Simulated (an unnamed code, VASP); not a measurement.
# BeSe5: VASP beside the unnamed code

File INCAR:

```
SYSTEM = BeSe5
PREC = Accurate ; ENCUT = 600
EDIFF = 1E-7 ; ISMEAR = 0
SIGMA = 0.1 ; LREAL = .FALSE.
LASPH = .TRUE. ; NELM = 100
ALGO = Normal ; ISIF = 3
LWAVE = .FALSE. ; LCHARG = .FALSE.
GGA = PE ; IBRION = 2
NSW = 90 ; EDIFFG = -0.04
```

KPOINTS

```
Automatic mesh
0
G
  3 3 3
  0 0 0
```

File POSCAR:

```
BeSe5
1.0
    3.0146787200      1.7405255700      5.6772662000
   -3.0146787200      1.7405255700      5.6772662000
    0.0000000000     -3.4810511500      5.6772662000
Be Se
1 5
Direct
    0.5000000000      0.5000000000      0.5000000000
    0.6659068300      0.3340931700      0.0000000000
    0.1671338100      0.1671338100      0.1671338100
    0.0000000000      0.6659068300      0.3340931700
    0.3340931700      0.0000000000      0.6659068300
    0.8328661900      0.8328661900      0.8328661900
```

Input for the unnamed code:

```yaml
crystal:
  lattice:
    - [3.01467872, 1.74052557, 5.6772662]
    - [-3.01467872, 1.74052557, 5.6772662]
    - [0.0, -3.48105115, 5.6772662]
  atoms:
    - { symbol: Be, position: [0.5, 0.5, 0.5] }
    - { symbol: Se, position: [0.66590683, 0.33409317, 0.0] }
    - { symbol: Se, position: [0.16713381, 0.16713381, 0.16713381] }
    - { symbol: Se, position: [0.0, 0.66590683, 0.33409317] }
    - { symbol: Se, position: [0.33409317, 0.0, 0.66590683] }
    - { symbol: Se, position: [0.83286619, 0.83286619, 0.83286619] }
basis:
  ecutwfc: 420
kpoints:
  mp_grid: { grid: [3, 3, 3] }
hamiltonian:
  xc: pbe
scf:
  occupations: { method: gaussian, width: 0.1 }
  lower_state_search: "off"
output:
  forces: true
  stress: true
  eigenvalues: true
relax:
  adjacent_minimum: "off"
  f_tol: 0.04
  max_steps: 70
  cell: { stress_tol: 0.4 }
```

Change from the starting cell: species swapped into the Mg5Sn type (R32, No. 155).

Alike in both runs: task relaxation of cell and atoms; functional PBE; k mesh 3 × 3 × 3; occupations gaussian, width 0.1 eV; no spin polarisation.

```csv
,VASP,unnamed code
version,VASP 6.6.1,unnamed code
potentials or method,"VASP PAW PBE potentials, release 64 (Be, Se), cutoff 600 eV","scalar-relativistic, plane waves, PAW"
valence electrons in the cell,32,82
```

```tsv
	VASP	unnamed code	unnamed code less VASP
gap on the k mesh at the Fermi level, each at its own relaxed structure (eV)	none	none	-
relaxed volume (Å³/atom)	21.07	20.94	-0.133
relaxed cell length with the largest relative difference (Å)	5.022	5.012	-0.0106
```

A gap of «none» marks a metal or a gap that the smearing closes. VASP's potentials hold 32 valence electrons a cell and the unnamed code's 82, so a difference there can come from the potentials and not from the codes.

The k mesh is coarse, so the values compare programs but aren't converged. Noted on VASP's run: the volume moved by over 15 %.

Cost of the runs:

- unnamed code: 84 s of wall time on 1 thread of an Intel Xeon at 2.8 GHz (Skylake/Cascade Lake), started by `dft run input.yaml --threads 1 --pin off --max-ram 2560MiB --backend cpu --events-out ev --progress --plain --runs-dir out`.

Each time is that of a single run on a host shared with other jobs, which can slow it. The unnamed code's time covers its whole relaxation, of 19 steps. The unnamed code was a development build.
